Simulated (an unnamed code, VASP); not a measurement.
Tl2Hg in VASP and in the unnamed code

Contents of INCAR:

```
SYSTEM = Tl2Hg
PREC = Accurate
ENCUT = 600
EDIFF = 1E-6
ISMEAR = 0
SIGMA = 0.1
LREAL = .FALSE.
LASPH = .TRUE.
NELM = 80
ALGO = Fast
ISIF = 3
LWAVE = .FALSE.
LCHARG = .FALSE.
GGA = PE
IBRION = 2
NSW = 90
EDIFFG = -0.04
```

KPOINTS

```
regular mesh
0
G
  4 4 4
  0 0 0
```

The input POSCAR:

```
Tl2Hg
1.0
    0.0000000000      4.3791087457      4.3791087457
    4.3791087457      0.0000000000      4.3791087457
    4.3791087457      4.3791087457      0.0000000000
Tl Hg
4 2
Direct
    0.6250000000      0.6250000000      0.6250000000
    0.1250000000      0.6250000000      0.6250000000
    0.6250000000      0.6250000000      0.1250000000
    0.6250000000      0.1250000000      0.6250000000
    0.0000000000      0.0000000000      0.0000000000
    0.2500000000      0.2500000000      0.2500000000
```

Input for the unnamed code:

```yaml
crystal:
  lattice:
    - [0.0, 4.3791087457, 4.3791087457]
    - [4.3791087457, 0.0, 4.3791087457]
    - [4.3791087457, 4.3791087457, 0.0]
  atoms:
    - { symbol: Tl, position: [0.625, 0.625, 0.625] }
    - { symbol: Tl, position: [0.125, 0.625, 0.625] }
    - { symbol: Tl, position: [0.625, 0.625, 0.125] }
    - { symbol: Tl, position: [0.625, 0.125, 0.625] }
    - { symbol: Hg, position: [0.0, 0.0, 0.0] }
    - { symbol: Hg, position: [0.25, 0.25, 0.25] }
basis:
  ecutwfc: 420
kpoints:
  mp_grid: { grid: [4, 4, 4] }
hamiltonian:
  xc: pbe
scf:
  occupations: { method: gaussian, width: 0.1 }
  lower_state_search: "off"
output:
  forces: true
  stress: true
  eigenvalues: true
relax:
  adjacent_minimum: "off"
  f_tol: 0.04
  max_steps: 70
  cell: { stress_tol: 0.4 }
```

Alike in both runs: task relaxation of cell and atoms; functional PBE; k mesh 4 × 4 × 4; occupations gaussian, width 0.1 eV; no spin polarisation.

|  | VASP | unnamed code |
| --- | --- | --- |
| version | VASP 6.6.1 | unnamed code |
| potentials or method | VASP PAW PBE potentials, release 64 (Tl_d, Hg), cutoff 600 eV | scalar-relativistic, plane waves, PAW |
| valence electrons in the cell | 76 | 92 |

|  | VASP | unnamed code | unnamed code less VASP |
| --- | --- | --- | --- |
| gap on the k mesh at the Fermi level, each at its own relaxed structure (eV) | none | none | - |
| relaxed volume (Å³/atom) | 33.31 | 32.83 | -0.474 |
| relaxed cell length with the largest relative difference (Å) | 6.562 | 6.531 | -0.0313 |

A gap of «none» marks a metal or a gap that the smearing closes. VASP's potentials hold 76 valence electrons a cell and the unnamed code's 92, so a difference there can come from the potentials and not from the codes.

Neither program's run includes spin-orbit coupling. Noted on VASP's run: the volume moved by over 15 %.

How long it took:

|  | VASP | unnamed code |
| --- | --- | --- |
| wall time | not given | 14 s |
| run on | 1 core | 1 thread |
| processor | Intel Xeon 8259CL | Arm Neoverse V2 |
| launch command | `mpirun -np 1 vasp_std > vasp.out` | `dft run input.yaml --threads 1 --pin off --max-ram 2560MiB --backend cpu --events-out ev --progress --plain --runs-dir out` |

Each run was timed once on a shared host, so it is rough. The unnamed code's time covers its whole relaxation, of 4 steps. The unnamed code was a development build.
